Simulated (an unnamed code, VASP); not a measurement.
## Zr in VASP and in the unnamed code

The input INCAR:

```
SYSTEM = Zr
PREC = Accurate
ENCUT = 520
EDIFF = 1E-6
ISMEAR = -1
SIGMA = 0.1
LREAL = .FALSE.
LASPH = .TRUE.
NELM = 100
ALGO = Normal
ISIF = 2
LWAVE = .FALSE.
LCHARG = .FALSE.
NBANDS = 19
```

File KPOINTS:

```
regular mesh
0
G
  19 19 10
  0 0 0
```

File POSCAR:

```
Zr
1.0
    3.1014746409      0.0000000000      0.0000000000
   -1.5507373204      2.6859558282      0.0000000000
    0.0000000000      0.0000000000      5.0206792407
Zr
2
Direct
    0.3333333333      0.6666666667      0.2500000000
    0.6666666667      0.3333333333      0.7500000000
```

Input for the unnamed code:

```yaml
crystal:
  lattice:
    - [3.1014746409, 0.0, 0.0]
    - [-1.5507373204, 2.6859558282, 0.0]
    - [0.0, 0.0, 5.0206792407]
  atoms:
    - { symbol: Zr, position: [0.3333333333, 0.6666666667, 0.25] }
    - { symbol: Zr, position: [0.6666666667, 0.3333333333, 0.75] }
hamiltonian:
  xc: lda
  pseudopotentials:
    kind: paw
    paw:
      Zr: "pseudopotentials/Zr.paw"
basis:
  ecutwfc: 420
  fft_grid_basis: typed
kpoints:
  mp_grid: { grid: [19, 19, 10], shift: [0, 0, 0] }
magnetization:
  spin_polarized: false
scf:
  occupations: { method: fermi_dirac, width: 0.1 }
output:
  stress: true
```

Alike in both runs: task single point; functional LDA; k mesh 19 × 19 × 10; occupations fermi-dirac, width 0.1 eV; no spin polarisation.

|  | VASP | unnamed code |
| --- | --- | --- |
| version | VASP 6.6.1 | unnamed code |
| potentials or method | VASP PAW LDA potentials, release 64 (Zr_sv), cutoff 520 eV | plane waves (420 eV) with PAW, scalar-relativistic |
| valence electrons in the cell | 24 | 24 |

The unnamed code gave:

- pressure (GPa): 4.6
- traceless stress, the component that is largest in VASP (GPa): 0.48

Which values does VASP return?

Pressure (GPa): 4.7; traceless stress, the component that is largest in VASP (GPa): 0.52.

LDA's correlation is that of Perdew and Zunger in VASP and of Perdew and Wang (1992) in the unnamed code.
